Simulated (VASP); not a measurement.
# LaFeAsO in VASP: further runs

The runs below take LaFeAsO through single point, with PBEsol.

Everything below comes from runs of VASP 6.6.1. Logs are shortened: lines on timing, memory, paths and dates and some standing lists are left out, and cuts for length are marked.

## (1) The cell of the first run

The cell holds a disordered packing, 16 atoms: a = 6.604 Å, b = 6.604 Å, c = 6.604 Å, α = 90.00°, β = 90.00°, γ = 90.00°.

## (2) Single point, PBEsol

The input, INCAR:

```
SYSTEM = LaFeAsO
PREC = Accurate ; ENCUT = 520
EDIFF = 1E-6 ; ISMEAR = 0
SIGMA = 0.1 ; LREAL = .False.
LASPH = .True. ; NELM = 200
ALGO = Normal ; ISIF = 2
LWAVE = .False. ; LCHARG = .True.
GGA = PS ; LELF = .True.
LVHAR = .True. ; NBANDS = 74
GGA_COMPAT = .False. ; LMAXMIX = 6
```

The input, KPOINTS:

```
Automatic mesh
0
Gamma
  1 1 1
  0 0 0
```

The input, POSCAR:

```
LaFeAsO
1.0
    6.6042174740      0.0000000000      0.0000000000
    0.0000000000      6.6042174740      0.0000000000
    0.0000000000      0.0000000000      6.6042174740
As Fe La O
4 4 4 4
Direct
    0.9557586534      0.8472221004      0.1593289446
    0.5255802090      0.5379370098      0.0595534598
    0.7258856964      0.0018070271      0.7831933186
    0.3862295586      0.2741684397      0.6051611740
    0.8555993230      0.5263369981      0.0733784134
    0.6506610385      0.3184574112      0.8171576756
    0.6790313944      0.1734256942      0.1297113554
    0.6927645884      0.6882830582      0.7835170511
    0.1403359298      0.2046355992     -0.0030503235
    0.8317689449      0.4163852888      0.4209775058
    0.3945624156      0.8636375199      0.3736097440
    0.1718286844      0.6824464848      0.7825779542
    0.8932484467      0.4512269639      0.7983825519
    0.1296971221      0.6327555106      0.4619128628
    0.4328432568      0.0626357326      0.1347925024
    0.2365686784      0.0202452449      0.7000782482
```

Potentials or basis: VASP PAW PBE potentials, release 64 (As, Fe, La, O).

Started as:

```console
> cat potpaw_PBE.64/As/POTCAR potpaw_PBE.64/Fe/POTCAR potpaw_PBE.64/La/POTCAR potpaw_PBE.64/O/POTCAR > POTCAR
> mpirun -np 1 vasp_gam > vasp.out
```

OUTCAR:

```text
SYSTEM = LaFeAsO
   PREC = Accurate
   ENCUT = 520
   EDIFF = 1E-6
   ISMEAR = 0
   LREAL = .False.
   LASPH = .True.
   NELM = 200
   ISIF = 2
   GGA = PS

 ion  position               nearest neighbor table
   1  0.956  0.847  0.159-   5 2.29   7 2.83   9 2.86  12 3.07  11 3.23
   2  0.526  0.538  0.060-   5 2.18   6 2.31   8 2.35   7 2.65  11 3.11  12 3.12  10 3.23
   3  0.726  0.002  0.783-   8 2.08   6 2.16   7 2.57
   4  0.386  0.274  0.605-  16 2.05   6 2.26   9 3.09  11 3.11  12 3.26
   5  0.856  0.526  0.073-  13 1.90   2 2.18   1 2.29  10 2.41   8 2.44   6 2.57   7 2.63   9 2.88
                            12 3.02
   6  0.651  0.318  0.817-  13 1.83   3 2.16   4 2.26   7 2.28   2 2.31   8 2.47   5 2.57  10 2.95

   7  0.679  0.173  0.130-  15 1.78   6 2.28   3 2.57   5 2.63   2 2.65  10 2.70   1 2.83   9 3.18
                            11 3.21
   8  0.693  0.688  0.784-  13 2.05   3 2.08   2 2.35   5 2.44   6 2.47  10 3.13  12 3.16
   9  0.140  0.205  0.997-  15 2.33  16 2.39  13 2.65   1 2.86   5 2.88   4 3.09   7 3.18  12 3.46

  10  0.832  0.416  0.421-   5 2.41  14 2.45  13 2.54   7 2.70   6 2.95   8 3.13   2 3.23
  11  0.395  0.864  0.374-  15 2.07  14 2.39  16 2.61   2 3.11   4 3.11   7 3.21   1 3.23  12 3.30

  12  0.172  0.682  0.783-  14 2.16  16 2.34  13 2.39   5 3.02   1 3.07   2 3.12   8 3.16   4 3.26
                            11 3.30   9 3.46
  13  0.893  0.451  0.798-   6 1.83   5 1.90   8 2.05  12 2.39  10 2.54   9 2.65
  14  0.130  0.633  0.462-  12 2.16  11 2.39  10 2.45
  15  0.433  0.063  0.135-   7 1.78  11 2.07   9 2.33
  16  0.237  0.020  0.700-   4 2.05  12 2.34   9 2.39  11 2.61

  LATTYP: Found a simple cubic cell.
 ALAT       =     6.6042174740

  Lattice vectors:

 A1 = (   6.6042174740,   0.0000000000,   0.0000000000)
 A2 = (   0.0000000000,   6.6042174740,   0.0000000000)
 A3 = (   0.0000000000,   0.0000000000,   6.6042174740)

Analysis of symmetry for initial positions (statically):
=====================================================================
 Subroutine PRICEL returns:
 Original cell was already a primitive cell.

 Routine SETGRP: Setting up the symmetry group for a
 simple cubic supercell.

 Subroutine GETGRP returns: Found  1 space group operations
 (whereof  1 operations were pure point group operations)
 out of a pool of 48 trial point group operations.

The static configuration has the point symmetry C_1 .

Analysis of symmetry for dynamics (positions and initial velocities):
=====================================================================
 Subroutine PRICEL returns:
 Original cell was already a primitive cell.

 Routine SETGRP: Setting up the symmetry group for a
 simple cubic supercell.

 Subroutine GETGRP returns: Found  1 space group operations
 (whereof  1 operations were pure point group operations)
 out of a pool of 48 trial point group operations.

The dynamic configuration has the point symmetry C_1 .

 Subroutine INISYM returns: Found  1 space group operations
 (whereof  1 operations are pure point group operations),
 and found     1 'primitive' translations

----------------------------------------------------------------------------------------

                                     Primitive cell

  volume of cell :     288.0475

  direct lattice vectors                    reciprocal lattice vectors
     6.604217474  0.000000000  0.000000000     0.151418393  0.000000000  0.000000000
     0.000000000  6.604217474  0.000000000     0.000000000  0.151418393  0.000000000
     0.000000000  0.000000000  6.604217474     0.000000000  0.000000000  0.151418393

  length of vectors
     6.604217474  6.604217474  6.604217474     0.151418393  0.151418393  0.151418393

  position of ions in fractional coordinates (direct lattice)
     0.955758653  0.847222100  0.159328945
     0.525580209  0.537937010  0.059553460
     0.725885696  0.001807027  0.783193319
     0.386229559  0.274168440  0.605161174
     0.855599323  0.526336998  0.073378413
     0.650661038  0.318457411  0.817157676
[... 8 lines left out ...]
     0.432843257  0.062635733  0.134792502
     0.236568678  0.020245245  0.700078248

  ion indices of the primitive-cell ions
   primitive index   ion index
                 1           1
                 2           2
                 3           3
                 4           4
                 5           5
                 6           6
[... 8 lines left out ...]
                15          15
                16          16

----------------------------------------------------------------------------------------

 KPOINTS: Automatic mesh

Automatic generation of k-mesh.
 Grid dimensions read from file:
 generate k-points for:    1    1    1

 Generating k-lattice:

  Cartesian coordinates                     Fractional coordinates (reciprocal lattice)
     0.151418393  0.000000000  0.000000000     1.000000000  0.000000000  0.000000000
     0.000000000  0.151418393  0.000000000     0.000000000  1.000000000  0.000000000
     0.000000000  0.000000000  0.151418393     0.000000000  0.000000000  1.000000000

  Length of vectors
     0.151418393  0.151418393  0.151418393

  Shift w.r.t. Gamma in fractional coordinates (k-lattice)
     0.000000000  0.000000000  0.000000000

 Subroutine IBZKPT returns following result:
 ===========================================

 Found      1 irreducible k-points:

 Following reciprocal coordinates:
            Coordinates               Weight
  0.000000  0.000000  0.000000      1.000000
   k-points           NKPTS =      1   k-points in BZ     NKDIM =      1   number of bands    NBANDS=     74
   number of dos      NEDOS =    301   number of ions     NIONS =     16
   total plane-waves  NPLWV = 125000
   dimension x,y,z NGX =    50 NGY =   50 NGZ =   50
   dimension x,y,z NGXF=   100 NGYF=  100 NGZF=  100
   ions per type =               4   4   4   4
   NGX,Y,Z   is equivalent  to a cutoff of  12.59, 12.59, 12.59 a.u.
   NGXF,Y,Z  is equivalent  to a cutoff of  25.17, 25.17, 25.17 a.u.
 SYSTEM =  LaFeAsO
   PREC   = accura    normal or accurate (medium, high low for compatibility)
   ISTART =      0    job   : 0-new  1-cont  2-samecut
   ICHARG =      2    charge: 1-file 2-atom 10-const
   ISPIN  =      1    spin polarized calculation?
   LNONCOLLINEAR =      F non collinear calculations
   LSORBIT =      F    spin-orbit coupling
   LASPH  =      T    aspherical Exc in radial PAW
   ENCUT  =  520.0 eV  38.22 Ry    6.18 a.u.  12.28 12.28 12.28*2*pi/ulx,y,z
   NELM   =    200;   NELMIN=  2; NELMDL= -5     # of ELM steps
   EDIFF  = 0.1E-05   stopping-criterion for ELM
   LREAL  =      F    real-space projection
   EDIFFG = 0.1E-04   stopping-criterion for IOM
   NSW    =      0    number of steps for IOM
   IBRION =     -1    ionic relax: 0-MD 1-quasi-New 2-CG
   NFREE  =      0    steps in history (QN), initial steepest desc. (CG)
   ISIF   =      2    stress and relaxation
   ISYM   =      2    0-nonsym 1-usesym 2-fastsym
   POTIM  = 0.5000    time-step for ionic-motion
   TEBEG  =    0.0;   TEEND  =   0.0 temperature during run
   PSTRESS=    0.0 pullay stress
   NELECT =     120.0000    total number of electrons
   NUPDOWN=      -1.0000    fix difference up-down
   EMIN   =  10.00;   EMAX   =-10.00  energy-range for DOS
   EFERMI =   0.00;   METHOD = LEGACY
   ISMEAR =     0;   SIGMA  =   0.10  broadening in eV -4-tet -1-fermi 0-gaus
   EFERMI_NEDOS =   21; number of points for ismear=-14 and -15
   IALGO  =     38    algorithm
   IMIX   =      4    mixing-type and parameters
     AMIX     =   0.40;   BMIX     =  1.00
     AMIX_MAG =   1.60;   BMIX_MAG =  1.00
  volume/ion in A,a.u.               =      18.00       121.49
  Fermi-wavevector in a.u.,A,eV,Ry     =   1.222683  2.310536 20.340081  1.494954
  Thomas-Fermi vector in A             =   2.357821
   LORBIT       =      0    0 simple, 1 ext, 2 COOP (PROOUT), +10 PAW based schemes
   GGA     = PS    functional components
   LHFCALC =     F    Hartree Fock is set to
   AEXX    =    0.0000 exact exchange contribution
   IVDW    =     0    specifies the selected vdW correction
   LEPSILON=     F    determine dielectric tensor
   LRPA    =     F    only Hartree local field effects (RPA)
 non-spin polarized calculation
 Gauss-broadening in eV      SIGMA  =   0.10
  energy-cutoff  :      520.00
  volume of cell :      288.05
 maximum number of plane-waves:      3905
 NGX is ok and might be reduce to    50
   NGX = 25   NGY = 25   NGZ = 25

 number of electron     119.9999999 magnetization

 Free energy of the ion-electron system (eV)
  ---------------------------------------------------
  ext. energy  EPLUGINS =         0.00000000
  ---------------------------------------------------
  free energy    TOTEN  =      -114.96656432 eV

  energy without entropy =     -114.84867058  energy(sigma->0) =     -114.90761745

 E-fermi :   6.7348     XC(G=0): -10.6960

 val. band max:        6.6723646606   @ k =   0.0000   0.0000   0.0000
 cond. band min:       6.7690914220   @ k =   0.0000   0.0000   0.0000
 fundamental gap:      0.0967267614
 Fermi energy:         6.7347650453

 k-point     1 :       0.0000    0.0000    0.0000
  band No.  band energies     occupation
      1     -25.5021      2.00000
      2     -25.3772      2.00000
      3     -25.1049      2.00000
      4     -25.0396      2.00000
      5     -13.9270      2.00000
      6     -13.5119      2.00000
[... 64 lines left out ...]
     71       8.9875      0.00000
     72       9.1855      0.00000
 [bands above 72 left out]

------------------------ aborting loop because EDIFF is reached ----------------------------------------

  FORCE on cell =-STRESS in cart. coord.  units (eV):
  Direction    XX          YY          ZZ          XY          YZ          ZX
  --------------------------------------------------------------------------------------
  -------------------------------------------------------------------------------------
  Total       -0.3408187     11.7926190     12.7234065      3.5942799     -5.8241987     -5.3572614
  in kB       -1.8957015     65.5928879     70.7701125     19.9920982    -32.3953491    -29.7981513
  external PRESSURE =      44.8224330 kB  Pullay stress =       0.0000000 kB

 VOLUME and BASIS-vectors are now :
 -----------------------------------------------------------------------------
  energy-cutoff  :      520.00
  volume of cell :      288.05
      direct lattice vectors                 reciprocal lattice vectors
     6.604217474  0.000000000  0.000000000     0.151418393  0.000000000  0.000000000
     0.000000000  6.604217474  0.000000000     0.000000000  0.151418393  0.000000000
     0.000000000  0.000000000  6.604217474     0.000000000  0.000000000  0.151418393

 POSITION                                       TOTAL-FORCE (eV/Angst)
 -----------------------------------------------------------------------------------
      6.31204      5.59524      1.05224        -1.630013     -0.330108      0.338762
      3.47105      3.55265      0.39330        -0.713752     -0.081156      0.107745
      4.79391      0.01193      5.17238        -0.408175     -0.417930      0.457573
      2.55074      1.81067      3.99662         0.166152      0.305436      0.238859
      5.65056      3.47604      0.48461        -0.263677      0.437154     -1.159367
      4.29711      2.10316      5.39669         0.638521      1.141311      0.090431
[... 8 lines left out ...]
      2.85859      0.41366      0.89020        -0.870704      0.063477     -0.378680
      1.56235      0.13370      4.62347         0.094575     -0.179648      0.033139
 -----------------------------------------------------------------------------------
    total drift:                               -0.001122      0.003842      0.000762

  FREE ENERGIE OF THE ION-ELECTRON SYSTEM (eV)
  ---------------------------------------------------
  free  energy   TOTEN  =      -114.9665643220 eV

  energy  without entropy=     -114.8486705825  energy(sigma->0) =     -114.90761745
```

Wall time 2.6 min (1 thread of Intel Xeon 8481C, shared host); peak memory 0.35 GiB.

What came out:

* Free energy: -114.9666 eV
* Pressure: 4.5 GPa
* Largest force: 1.979 eV/Å

Forces on the atoms (eV/Å):
```
As  -1.630 -0.330  0.339
As  -0.714 -0.081  0.108
As  -0.408 -0.418  0.458
As   0.166  0.305  0.239
Fe  -0.264  0.437 -1.159
Fe   0.639  1.141  0.090
Fe   0.341 -0.423 -0.564
Fe   1.002 -1.100  0.131
La   0.556  0.224 -1.539
La   0.334  0.392  1.486
La  -0.318 -1.175  1.561
La   0.826  0.574 -0.032
O    0.196  0.198 -0.290
O    0.050  0.371 -0.482
O   -0.871  0.063 -0.379
O    0.095 -0.180  0.033
```

Stress tensor (GPa, compression positive):
```
-0.19  2.00 -2.98
 2.00  6.56 -3.24
-2.98 -3.24  7.08
```

Levels at points of the mesh, in eV from the Fermi level:
| k point | band 56 | band 57 | band 58 | band 59 | band 60 | band 61 | band 62 | band 63 | band 64 | band 65 |
| --- | --- | --- | --- | --- | --- | --- | --- | --- | --- | --- |
| (0.00, 0.00, 0.00) | -0.40 | -0.27 | -0.21 | -0.08 | -0.06 | 0.03 | 0.41 | 0.54 | 0.75 | 0.95 |

Caveat: the k points lie up to 0.95 Å⁻¹ apart, too coarse for converged energies, forces and pressures; the PAW data sets were made with another functional, which shifts forces and pressure a little; spin-orbit coupling is left out, which moves the levels of the heavy elements; the run has no spin polarisation.

## (3) Single point, PBEsol

The input, INCAR:

```
PREC = Accurate ; ENCUT = 520
EDIFF = 1E-6 ; ISMEAR = 0
SIGMA = 0.1 ; LREAL = F
LASPH = T ; NELM = 200
ALGO = Normal ; ISIF = 2
LWAVE = F ; LCHARG = T
GGA = PS ; LELF = T
LVHAR = T ; NBANDS = 74
GGA_COMPAT = F ; LMAXMIX = 6
```

The input, KPOINTS:

```
Automatic mesh
0
Gamma
  1 1 1
```

The input, POSCAR:

```
LaFeAsO
1.0
    6.6042174740      0.0000000000      0.0000000000
    0.0000000000      6.6042174740      0.0000000000
    0.0000000000      0.0000000000      6.6042174740
As Fe La O
4 4 4 4
Direct
    0.0176095049      0.8113042947      0.2409972122
    0.4440339846      0.6079015441      0.0515488779
    0.5991647028      0.0565317544      0.8079535571
    0.2114526067      0.3589133776      0.5322888009
    0.8313863106      0.5858898522      0.0705736905
    0.4682204988      0.3414095627      0.7835149312
    0.5689368975      0.3137372457      0.1038103307
    0.6156408410      0.7110834885      0.7200309528
    0.0632020374      0.2548566892      1.0067498574
    0.8293448878      0.3852492759      0.4804187646
    0.4922431784      0.9267576400      0.3369109223
    0.1936945603      0.8034297812      0.7740035848
    0.9423647880      0.5323888884      0.7895015603
    1.2393223016      0.6701703900      0.4249888819
    0.4471000556      0.1032155593      0.0625695628
    0.2083821445      0.1368729912      0.7549986080
```

Potentials or basis: VASP PAW PBE potentials, release 64 (As, Fe, La, O).

Started as:

```console
> cat potpaw_PBE.64/As/POTCAR potpaw_PBE.64/Fe/POTCAR potpaw_PBE.64/La/POTCAR potpaw_PBE.64/O/POTCAR > POTCAR
> mpirun -np 1 vasp_gam > vasp.out
```

It took 2.3 min on 1 thread of Intel Xeon 8481C, shared host; peak memory 0.35 GiB.

It converged, with:

* Free energy: -108.0294 eV
* Pressure: 6.1 GPa
* Largest force: 5.635 eV/Å

Forces in eV/Å, atoms in the order of the input:
```
As   0.091 -0.787  0.035
As   1.126  0.013 -1.127
As   3.733 -3.596 -1.897
As   4.782  0.917  0.285
Fe  -0.821  0.300 -1.651
Fe  -2.230  3.365 -1.920
Fe   3.928  3.903  1.042
Fe   0.259  0.721  2.350
La  -1.291  0.960  1.921
La  -3.509  0.890 -0.213
La   0.178 -0.402  2.066
La  -0.918 -3.399 -1.217
O   -0.917 -0.193  1.608
O   -1.166  1.025 -0.125
O   -3.305 -4.453  0.292
O    0.059  0.735 -1.449
```

Stress tensor (GPa, compression positive):
```
 6.79 -1.80 -1.82
-1.80  4.75 -1.68
-1.82 -1.68  6.74
```

Levels at points of the mesh, in eV from the Fermi level:
| k point | band 58 | band 59 | band 60 | band 61 | band 62 | band 63 |
| --- | --- | --- | --- | --- | --- | --- |
| (0.00, 0.00, 0.00) | -0.22 | -0.22 | -0.03 | 0.03 | 0.16 | 0.24 |

Caveat: the k points lie up to 0.95 Å⁻¹ apart, too coarse for converged energies, forces and pressures; the PAW data sets were made with another functional, which shifts forces and pressure a little; spin-orbit coupling is left out, which moves the levels of the heavy elements; the run has no spin polarisation.

## (4) Single point, PBEsol

The input, INCAR:

```
PREC = Accurate ; ENCUT = 520
EDIFF = 1E-6 ; ISMEAR = 0
SIGMA = 0.1 ; LREAL = F
LASPH = T ; NELM = 200
ALGO = Normal ; ISIF = 2
LWAVE = F ; LCHARG = F
GGA = PS ; NBANDS = 74
GGA_COMPAT = F ; LMAXMIX = 6
```

The input, KPOINTS:

```
regular mesh
0
Gamma
  1 1 1
```

The input, POSCAR:

```
LaFeAsO
1.0
    6.6042174740      0.0000000000      0.0000000000
    0.0000000000      6.6042174740      0.0000000000
    0.0000000000      0.0000000000      6.6042174740
As Fe La O
4 4 4 4
Direct
   -0.0304941503      0.8136612734      0.2561219413
    0.5078887867      0.5187654727      0.0622897416
    0.6219581678      0.0165827368      0.8461318880
    0.3158242454      0.3255904289      0.7015167229
    0.8717129656      0.5748440319      0.0330817392
    0.6017993828      0.3095747540      0.8097631583
    0.7412018183      0.2346362769      0.1383428095
    0.7285698902      0.6743433295      0.7771733775
    0.0411320495      0.1743938634      1.0350664597
    0.7995568015      0.4126767495      0.4514725646
    0.4605800781      0.9105631399      0.4005408681
    0.1312620312      0.7074954782      0.7503053949
    0.8913669217      0.4099144237      0.7760993668
    1.1201380071      0.6683444356      0.4086885404
    0.4270330302      0.0251672512      0.0939548103
    0.1695720961      0.0631276910      0.5684588696
```

Started as:

```console
> cat potpaw_PBE.64/As/POTCAR potpaw_PBE.64/Fe/POTCAR potpaw_PBE.64/La/POTCAR potpaw_PBE.64/O/POTCAR > POTCAR
> mpirun -np 1 vasp_gam > vasp.out
```

It used 140 s of CPU time on 1 thread of Intel Xeon 8481C, with other jobs on the host.

It converged, with:

```yaml
Free_energy: -109.2707 eV
Pressure: 6.6 GPa
Largest_force: 6.901 eV/Å
```

Forces on the atoms (eV/Å):
```
As  -1.990  0.715 -2.019
As   0.040  0.792  0.459
As   1.260 -6.730  0.858
As  -1.456 -0.842 -2.782
Fe  -0.732 -1.747  1.680
Fe   1.833  3.998 -0.835
Fe  -1.719  0.126  2.301
Fe  -3.249  1.838  0.045
La   2.229  0.262 -1.455
La   0.065  0.065 -1.464
La  -0.771  0.694 -0.121
La   1.125  1.388 -0.428
O    0.339  1.054  0.607
O    2.057 -1.380  2.189
O   -0.342 -0.395 -0.155
O    1.312  0.163  1.121
```

Stress tensor (GPa, compression positive):
```
 5.60 -2.01  0.44
-2.01  6.47 -4.66
 0.44 -4.66  7.74
```

Levels at points of the mesh, in eV from the Fermi level:
```tsv
k point	band 56	band 57	band 58	band 59	band 60	band 61	band 62	band 63
(0.00, 0.00, 0.00)	-0.74	-0.67	-0.47	-0.36	0.01	0.02	0.07	0.26
```

Caveat: the k points lie up to 0.95 Å⁻¹ apart, too coarse for converged energies, forces and pressures; the PAW data sets were made with another functional, which shifts forces and pressure a little; spin-orbit coupling is left out, which moves the levels of the heavy elements; the run has no spin polarisation. Spin polarisation is off, so any magnetic state and its effect on volume and gap are missing.

## (5) Summary

```csv
cell,pressure (GPa),largest force (eV/Å)
"as given, atomic positions A",4.5,1.98
"as given, atomic positions B",6.1,5.63
"as given, atomic positions C",6.6,6.90
```

Alike in all rows: task single point; level PBEsol; potentials or basis VASP PAW PBE potentials, release 64 (As, Fe, La, O); no spin polarisation; k mesh 1 × 1 × 1; cutoff (eV) 520; smearing gaussian 0.1 eV.

Caveats: all runs use coarse meshes; the PAW data sets were made with another functional, which shifts forces and pressure a little; spin-orbit coupling is left out, which moves the levels of the heavy elements; the run has no spin polarisation.

Absolute energies hang on the potentials; compare differences alone.
